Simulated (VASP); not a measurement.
YbRh2:

```
CELL_PARAMETERS angstrom
0.00000 3.71600 3.71600
3.71600 0.00000 3.71600
3.71600 3.71600 0.00000
ATOMIC_POSITIONS crystal
Yb 0.50000 0.50000 0.50000
Yb 0.75000 0.75000 0.75000
Rh 0.12500 0.12500 0.12500
Rh 0.62500 0.12500 0.12500
Rh 0.12500 0.62500 0.12500
Rh 0.12500 0.12500 0.62500
```

```yaml
Program: VASP 6.6.1
Task: relaxation of cell and atoms
Functional: LDA
Potentials_or_basis: VASP PAW PBE potentials, release 64 (Yb, Rh_pv)
Cutoff: 600 eV
k_mesh: 4 × 4 × 4
Occupations: methfessel-paxton, width 0.05 eV
Spin: no spin polarisation
```

At the start: pressure -6.1 GPa; volume 17.10 Å³/atom.

Task: How do energy, volume and symmetry change on relaxing?

Result: Over 3 steps the energy falls by 11.5 meV/atom and the volume is 16.51 Å³/atom (-3.5 %); space group Fd-3m (No. 227, to 0.1 Å) before and after.

Step by step:
```csv
step,energy change (eV),largest force (eV/Å),pressure (GPa),volume (Å³)
1,0.0000,0.0000,-6.06,102.63
2,0.1327,0.0000,12.10,93.31
3,-0.0688,0.0000,-0.07,99.05
```

Final structure:
```
Yb Rh
1.0
     0.00000    3.67229    3.67229
     3.67229    0.00000    3.67229
     3.67229    3.67229    0.00000
Yb Rh
2 4
Direct
  0.50000 0.50000 0.50000
  0.75000 0.75000 0.75000
  0.12500 0.12500 0.12500
  0.62500 0.12500 0.12500
  0.12500 0.62500 0.12500
  0.12500 0.12500 0.62500
```

Caveat: the k points lie up to 0.37 Å⁻¹ apart in the final cell, too coarse for converged energies and pressures of a metal; the PAW data sets were made with another functional, which shifts forces and pressure a little.

Cost: the LDA cell relaxation behind this (6 atoms in its input) took 19 min (wall time) on one MPI rank of Intel Xeon Platinum 8488C (Sapphire Rapids). The command was `mpirun -np 1 vasp_std > vasp.out`. The host was shared with other jobs, which can slow a run.
